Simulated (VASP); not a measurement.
Input of a VASP 6.6.1 run:

Contents of INCAR:

```
PREC     = Accurate       # precision mode
ENCUT    = 520            # plane-wave cutoff, eV
EDIFF    = 1E-6           # SCF threshold, eV
ISMEAR   = 0              # smearing method
SIGMA    = 0.03           # smearing width, eV
LREAL    = False          # projectors in reciprocal space
LASPH    = True           # aspherical terms in the spheres
NELM     = 120            # most SCF steps
ALGO     = Normal         # electronic algorithm
ISIF     = 2              # what is computed and relaxed
LWAVE    = False          # write WAVECAR
LCHARG   = False          # write CHGCAR
GGA      = PS             # functional
NBANDS   = 31             # bands
GGA_COMPAT= False
```

Contents of KPOINTS:

```
Automatic mesh
0
Gamma
  9 9 2
```

The input POSCAR:

```
MgSe
1.0
    4.1979968525      0.0000000288      0.0000000000
   -2.0989984512      3.6355719048      0.0000000000
    0.0000000000      0.0000000000     17.1034097999
Mg Se
5 5
Direct
    0.0000000000      0.0000000000     -0.0001294108
    0.3333333333      0.6666666667      0.1992322501
    0.6666666667      0.3333333333      0.3996174399
    0.0000000000      0.0000000000      0.5999541919
    0.3333333333      0.6666666667      0.8004113033
    0.0000000000      0.0000000000      0.1500839632
    0.3333333333      0.6666666667      0.3497276196
    0.6666666667      0.3333333333      0.5500851654
    0.0000000000      0.0000000000      0.7504220144
    0.3333333333      0.6666666667      0.9505950553
```

Potentials or basis: VASP PAW PBE potentials, release 64 (Mg, Se).

Run with:

```sh
$ cat potpaw_PBE.64/Mg/POTCAR potpaw_PBE.64/Se/POTCAR > POTCAR
$ mpirun -np 1 vasp_std > vasp.out
```

Problem. What does it give for the pressure?

Solution. 0.1 GPa.

Problem. Predict the band gap on the k mesh.

Solution. 2.54 eV, direct.

Stress tensor (GPa, compression positive):
```
0.15 0.00 0.00
0.00 0.15 0.00
0.00 0.00 0.01
```

Caveat: the PAW data sets were made with another functional, which shifts forces and pressure a little.

Run time: the PBEsol single point behind this (10 atoms in its input) took 4 min (wall time) on one MPI rank of Intel Xeon 6975P-C. The host was shared with other jobs, which can slow a run.
